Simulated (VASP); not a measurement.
Sn2Sb3Te:

```xyz
6
Lattice="4.3300 0.0000 0.0000 -2.1650 3.7499 0.0000 0.0000 0.0000 10.6000" Properties=species:S:1:pos:R:3 pbc="T T T"
Sn    2.1650    1.2500    3.5510
Sn    0.0000    2.4999    7.0490
Sb    0.0000    2.4999    1.7490
Sb    2.1650    1.2500    8.8510
Sb    0.0000    0.0000    5.3000
Te    0.0000    0.0000    0.0000
```

- Program: VASP 6.6.1
- Task: relaxation of cell and atoms
- Functional: PBE
- Potentials or basis: VASP PAW PBE potentials, release 64 (Sn_d, Sb, Te)
- Cutoff: 600 eV
- k mesh: 4 × 4 × 2
- Occupations: gaussian, width 0.2 eV
- Spin: no spin polarisation

At the start: pressure 2.7 GPa; volume 28.69 Å³/atom.

Problem. Where does the relaxation end?

Solution. Over 5 steps the energy falls by 22.1 meV/atom and the volume is 29.81 Å³/atom (+3.9 %); space group P-3m1 (No. 164, to 0.1 Å) before and after.

The path:
```
step  energy change (eV)  largest force (eV/Å)  pressure (GPa)  volume (Å³)
   1              0.0000                0.6453            2.67       172.11
   2             -0.0817                0.3154           -1.12       184.31
   3             -0.0895                0.3839           -0.34       181.35
   4             -0.1069                0.3115           -0.25       180.73
   5             -0.1324                0.0789            0.16       178.85
```

Final structure:
```xyz
6
Lattice="4.4286 0.0000 0.0000 -2.2143 3.8352 0.0000 0.0000 0.0000 10.5300" Properties=species:S:1:pos:R:3 pbc="T T T"
Sn    2.2143    1.2784    3.5294
Sn    0.0000    2.5568    7.0006
Sb    0.0000    2.5568    1.8400
Sb    2.2143    1.2784    8.6900
Sb   -2.2143    3.8352    5.2650
Te   -2.2143    3.8352   10.5300
```

Caveat: the k points lie up to 0.41 Å⁻¹ apart in the final cell, too coarse for converged energies and pressures of a metal; an odd number of electrons without spin polarisation forces a metal; a magnetic or distorted state may lie lower; the relaxation stopped at a loose force limit of 0.08 eV/Å, so its end isn't a converged minimum.

Time and hardware: the PBE cell relaxation behind this (6 atoms in its input) took 6.9 min of wall time on one MPI rank of Intel Xeon Platinum 8259CL (Skylake/Cascade Lake). The command was `mpirun -np 1 vasp_std > vasp.out`. The host was shared with other jobs.
